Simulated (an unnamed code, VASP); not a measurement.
# Ta3AsAu2O13: VASP beside the unnamed code

Contents of INCAR:

```
SYSTEM = Ta3AsAu2O13
PREC     = Accurate       ! precision mode
ENCUT    = 520            ! plane-wave cutoff, eV
EDIFF    = 1E-7           ! SCF threshold, eV
ISMEAR   = -1             ! smearing method
SIGMA    = 0.05           ! smearing width, eV
LREAL    = Auto         
LASPH    = .True.         ! aspherical terms in the spheres
NELM     = 100            ! most SCF steps
ALGO     = Normal         ! electronic algorithm
ISIF     = 2              ! what is computed and relaxed
LWAVE    = .False.        ! write WAVECAR
LCHARG   = .True.         ! write CHGCAR
GGA      = RE             ! functional
LELF     = .True.         ! ELF
LVHAR    = .True.       
NBANDS   = 84             ! bands
```

KPOINTS

```
regular mesh
0
Gamma
  4 4 4
  0 0 0
```

The input POSCAR:

```
Ta3AsAu2O13
1.0
    5.2423700000      3.0266800000      4.1427300000
   -5.2423700000      3.0266800000      4.1427300000
    0.0000000000     -6.0533700000      4.1427300000
Ta As Au O
3 1 2 13
Direct
    0.2310800000      0.5722900000      0.2310800000
    0.2310800000      0.2310800000      0.5722900000
    0.5722900000      0.2310800000      0.2310800000
    0.5587800000      0.5587800000      0.5587800000
    0.9655900000      0.9655900000      0.9655900000
    0.7510500000      0.7510500000      0.7510500000
    0.4088400000      0.6676200000      0.4088400000
    0.4088400000      0.4088400000      0.6676200000
    0.6676200000      0.4088400000      0.4088400000
    0.4972600000      0.0131300000      0.3602400000
    0.3602400000      0.4972600000      0.0131300000
    0.0131300000      0.3602400000      0.4972600000
    0.3602400000      0.0131300000      0.4972600000
    0.0131300000      0.4972600000      0.3602400000
    0.4972600000      0.3602400000      0.0131300000
    0.1096300000      0.7480600000      0.1096300000
    0.1096300000      0.1096300000      0.7480600000
    0.7480600000      0.1096300000      0.1096300000
    0.3084000000      0.3084000000      0.3084000000
```

The input input.yaml:

```yaml
crystal:
  lattice:
    - [5.24237, 3.02668, 4.14273]
    - [-5.24237, 3.02668, 4.14273]
    - [0.0, -6.05337, 4.14273]
  atoms:
    - { symbol: Ta, position: [0.23108, 0.57229, 0.23108] }
    - { symbol: Ta, position: [0.23108, 0.23108, 0.57229] }
    - { symbol: Ta, position: [0.57229, 0.23108, 0.23108] }
    - { symbol: As, position: [0.55878, 0.55878, 0.55878] }
    - { symbol: Au, position: [0.96559, 0.96559, 0.96559] }
    - { symbol: Au, position: [0.75105, 0.75105, 0.75105] }
    - { symbol: O, position: [0.40884, 0.66762, 0.40884] }
    - { symbol: O, position: [0.40884, 0.40884, 0.66762] }
    - { symbol: O, position: [0.66762, 0.40884, 0.40884] }
    - { symbol: O, position: [0.49726, 0.01313, 0.36024] }
    - { symbol: O, position: [0.36024, 0.49726, 0.01313] }
    - { symbol: O, position: [0.01313, 0.36024, 0.49726] }
    - { symbol: O, position: [0.36024, 0.01313, 0.49726] }
    - { symbol: O, position: [0.01313, 0.49726, 0.36024] }
    - { symbol: O, position: [0.49726, 0.36024, 0.01313] }
    - { symbol: O, position: [0.10963, 0.74806, 0.10963] }
    - { symbol: O, position: [0.10963, 0.10963, 0.74806] }
    - { symbol: O, position: [0.74806, 0.10963, 0.10963] }
    - { symbol: O, position: [0.3084, 0.3084, 0.3084] }
hamiltonian:
  xc: revpbe
  pseudopotentials: { kind: paw }
kpoints:
  mp_grid: { grid: [4, 4, 4] }
  band_path:
    path:
      - [0.0, 0.0, 0.0]
      - [0.4894532459, -0.5105467541, 0.4894532459]
      - [0.5, -0.5, 0.5]
      - [0.4789064917, 0.4789064917, 0.4789064917]
      - [0.0, 0.0, 0.0]
      - [0.5, -0.5, 0.0]
      - [0.5105467541, -0.4894532459, -0.4894532459]
      - [0.5210935083, -0.4789064917, -0.4789064917]
      - [0.5, 0.0, 0.0]
      - [0.5, -0.5, 0.5]
    npoints: 10
scf:
  occupations: { method: fermi_dirac, width: 0.05 }
  n_extra_bands: 47
output:
  forces: true
  stress: true
  eigenvalues: true
  fatbands: false
```

Alike in both runs: functional revPBE; k mesh 4 × 4 × 4; occupations fermi-dirac, width 0.05 eV; no spin polarisation.

```csv
,VASP,unnamed code
version,VASP 6.6.1,unnamed code
potentials or method,"VASP PAW PBE potentials, release 64 (Ta_pv, As, Au, O)",unnamed-code PAW
plane-wave cutoff (eV),520,420
valence electrons in the cell,138,170
task,single point,band structure
```

The unnamed code gave:

| Quantity | Value |
| --- | --- |
| gap on the k mesh at the Fermi level (eV) | 1.10 |
| least direct gap on the mesh (eV) | 1.14 |
| pressure (GPa) | 1.6 |
| traceless stress, the component that is largest in VASP (GPa) | -0.23 |
| rms of the force components (eV/Å) | 0.058 |

**Question.** What did VASP give for the same quantities?

**Answer.** gap on the k mesh at the Fermi level (eV): 1.09; least direct gap on the mesh (eV): 1.12; pressure (GPa): 2.2; traceless stress, the component that is largest in VASP (GPa): -0.51; rms of the force components (eV/Å): 0.137.

VASP's potentials were made for PBE, not for revPBE. Atom by atom the forces differ by 0.095 eV/Å (rms over components). With one functional, cell and mesh, what is left measures potentials, basis and numerics. VASP's potentials hold 138 valence electrons a cell and the unnamed code's 170, so a difference there can come from the potentials and not from the codes.

Spin-orbit coupling is off throughout.

Time and hardware:

|  | VASP | unnamed code |
| --- | --- | --- |
| wall time | not given | 27 s |
| run on | 1 core | 8 threads |
| processor | Intel Xeon Platinum 8259CL (Skylake/Cascade Lake) | Intel Xeon 6975P-C (Granite Rapids) |
| launch command | `mpirun -np 1 vasp_std > vasp.out` | `dft run input.yaml --threads 8 --pin off --max-ram 20480MiB --backend cpu --events-out ev --progress --plain --runs-dir out` |

Each run was timed once on a host shared with other jobs, which can slow it. A run may also have computed things that aren't shown. The unnamed code was a development build. These times show the scale of the cost.
